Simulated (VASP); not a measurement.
Here is a VASP 6.6.1 calculation.

File INCAR:

```
SYSTEM = LiNbO3
PREC = Accurate
ENCUT = 520
EDIFF = 1E-6
ISMEAR = 0
SIGMA = 0.05
LREAL = .False.
LASPH = .True.
NELM = 100
ALGO = Normal
ISIF = 2
LWAVE = .False.
LCHARG = .False.
GGA = PE
NBANDS = 45
```

The input KPOINTS:

```
Automatic mesh
0
Gamma
  6 6 6
  0 0 0
```

The input POSCAR:

```
LiNbO3
1.0
    2.7334000000      1.5781292259      4.4452000000
   -2.7334000000      1.5781292259      4.4452000000
    0.0000000000     -3.1562584515      4.4452000000
Li Nb O
2 2 6
Direct
    0.2500000000      0.2500000000      0.2500000000
    0.7500000000      0.7500000000      0.7500000000
    0.0000000000      0.0000000000      0.0000000000
    0.5000000000      0.5000000000      0.5000000000
    0.1303353734      0.3696646266      0.7500000000
    0.7500000000      0.1303353734      0.3696646266
    0.3696646266      0.7500000000      0.1303353734
    0.8696646266      0.6303353734      0.2500000000
    0.2500000000      0.8696646266      0.6303353734
    0.6303353734      0.2500000000      0.8696646266
```

Potentials or basis: VASP PAW PBE potentials, release 64 (Li_sv, Nb_sv, O).

Command:

```sh
$ cat potpaw_PBE.64/Li_sv/POTCAR potpaw_PBE.64/Nb_sv/POTCAR potpaw_PBE.64/O/POTCAR > POTCAR
$ mpirun -np 1 vasp_std > vasp.out
```

Task: Estimate the largest force.

Result: 0.549 eV/Å.

Task: What does it give for the band gap on the k mesh?

Result: 2.17 eV.

Forces on the atoms (eV/Å):
```
Li   0.000  0.000  0.000
Li   0.000  0.000  0.000
Nb   0.000  0.000  0.000
Nb   0.000  0.000  0.000
O    0.549  0.000  0.000
O   -0.274  0.475  0.000
O   -0.274 -0.475  0.000
O   -0.549  0.000  0.000
O    0.274 -0.475  0.000
O    0.274  0.475  0.000
```

 A hybrid or GW would open this gap; PBE tends to underestimate it.

The PBE single point behind this (10 atoms in its input) needed 2.2 min (wall time) on one MPI rank of Intel Xeon 6975P-C (Granite Rapids). The host was shared with other jobs, which can slow a run.
